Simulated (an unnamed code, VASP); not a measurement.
## SnSe in VASP and in the unnamed code

Contents of INCAR:

```
  PREC = Accurate
  ENCUT = 600
  EDIFF = 1E-6
  ISMEAR = -1
  SIGMA = 0.1
  LREAL = False
  LASPH = True
  NELM = 60
  ALGO = Normal
  ISIF = 3
  LWAVE = False
  LCHARG = False
  GGA = PE
  IBRION = 2
  NSW = 60
  EDIFFG = -0.005
```

KPOINTS

```
Automatic mesh
0
Gamma
  14 14 14
```

File POSCAR:

```
SnSe
1.0
    0.0000000000      2.6454205252      2.6454205252
    2.6454205252      0.0000000000      2.6454205252
    2.6454205252      2.6454205252      0.0000000000
Sn Se
1 1
Direct
    0.0000000000      0.0000000000      0.0000000000
    0.5000000000      0.5000000000      0.5000000000
```

Input for the unnamed code:

```yaml
crystal:
  lattice:
    - [0.0, 2.6454205252, 2.6454205252]
    - [2.6454205252, 0.0, 2.6454205252]
    - [2.6454205252, 2.6454205252, 0.0]
  atoms:
    - { symbol: Sn, position: [0.0, 0.0, 0.0] }
    - { symbol: Se, position: [0.5, 0.5, 0.5] }
kpoints:
  mp_grid: { grid: [14, 14, 14] }
scf:
  occupations: { method: fermi_dirac, width: 0.1 }
hamiltonian:
  xc: pbe
  pseudopotentials: { kind: paw }
output:
  forces: true
  stress: true
relax:
  f_tol: 0.005
  max_steps: 40
  cell: {}
```

Alike in both runs: task relaxation of cell and atoms; functional PBE; k mesh 14 × 14 × 14; occupations fermi-dirac, width 0.1 eV; no spin polarisation.

|  | VASP | unnamed code |
| --- | --- | --- |
| version | VASP 6.6.1 | unnamed code |
| potentials or method | VASP PAW PBE potentials, release 64 (Sn_d, Se) | PAW with the unnamed code's default frozen-core files, scalar-relativistic |
| plane-wave cutoff (eV) | 600 | 420 |
| valence electrons in the cell | 20 | 30 |

```csv
,VASP,unnamed code,unnamed code less VASP
relaxed volume (Å³/atom),27.85,27.84,-0.004
relaxed cell length with the largest relative difference (Å),4.287,4.286,-0.0002
```

VASP's potentials hold 20 valence electrons a cell and the unnamed code's 30, so a difference there can come from the potentials and not from the codes.

Noted on VASP's run: the volume moved by over 15 %.

Cost of the runs:

- unnamed code: 35 s of wall time on 1 thread of an Arm Neoverse V2, started by `dft run input.yaml --threads 1 --pin off --max-ram 2048MiB --backend cpu --events-out ev --progress --plain --runs-dir out`.

Each run was timed once on a host shared with other jobs, which can slow it. The unnamed code's time covers its whole relaxation, of 9 steps. The unnamed code was a development build.
